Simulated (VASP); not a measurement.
Input of a VASP 6.6.1 run:

File INCAR:

```
ALGO = Normal ; EDIFF = 1E-6
ENCUT = 520 ; GGA = PE
ISIF = 2 ; ISMEAR = -1
ISPIN = 2 ; LASPH = T
LCHARG = F ; LORBIT = 11
LREAL = Auto ; LWAVE = F
MAGMOM = 0 0 0 0 0 0 0 0.5 0.5 0.5 0 0.5 0 0 0 0 0 0 0.5 0 0.5 0.5 0.5 ; NBANDS = 112
NELECT = 183.0 ; NELM = 150
PREC = Accurate ; SIGMA = 0.01
```

KPOINTS

```
k-points
0
Gamma
  3 3 3
```

The input POSCAR:

```
Ca7F16
1.0
    0.0000000000      5.4620000000      5.4620000000
    5.4620000000      0.0000000000      5.4620000000
    5.4620000000      5.4620000000      0.0000000000
Ca F
7 16
Direct
    0.0000000000      0.0000000000      0.5000000000
    0.0000000000      0.5000000000      0.0000000000
    0.0000000000      0.5000000000      0.5000000000
    0.5000000000      0.0000000000      0.0000000000
    0.5000000000      0.0000000000      0.5000000000
    0.5000000000      0.5000000000      0.0000000000
    0.5000000000      0.5000000000      0.5000000000
    0.1343854595      0.1343854595      0.1343854595
    0.1343854595      0.1343854595      0.5968436214
    0.1343854595      0.5968436214      0.1343854595
    0.1327632534      0.6224122489      0.6224122489
    0.5968436214      0.1343854595      0.1343854595
    0.6224122489      0.1327632534      0.6224122489
    0.6224122489      0.6224122489      0.1327632534
    0.6224122489      0.6224122489      0.6224122489
    0.3775877511      0.3775877511      0.3775877511
    0.3775877511      0.3775877511      0.8672367466
    0.3775877511      0.8672367466      0.3775877511
    0.4031563786      0.8656145405      0.8656145405
    0.8672367466      0.3775877511      0.3775877511
    0.8656145405      0.4031563786      0.8656145405
    0.8656145405      0.8656145405      0.4031563786
    0.8656145405      0.8656145405      0.8656145405
```

Potentials or basis: VASP PAW PBE potentials, release 64 (Ca_sv, F).

Launch:

```sh
$ cat potpaw_PBE.64/Ca_sv/POTCAR potpaw_PBE.64/F/POTCAR > POTCAR
$ mpirun -np 1 vasp_std > vasp.out
```

(1) What does it give for the largest force?

(2) Estimate the net moment.

Results:

(1) 0.018 eV/Å.

(2) 0.99 μB per cell.

Caveat: the cell carries a net charge on a neutralising background, which shifts energy and pressure; the cell differs from its parent crystal (atoms taken out, then relaxed in part).

Timing: the PBE single point behind this (23 atoms in its input) needed 6 min of wall time on one MPI rank of Intel Xeon 6975P-C (Granite Rapids). The host was shared, so the time is rough.
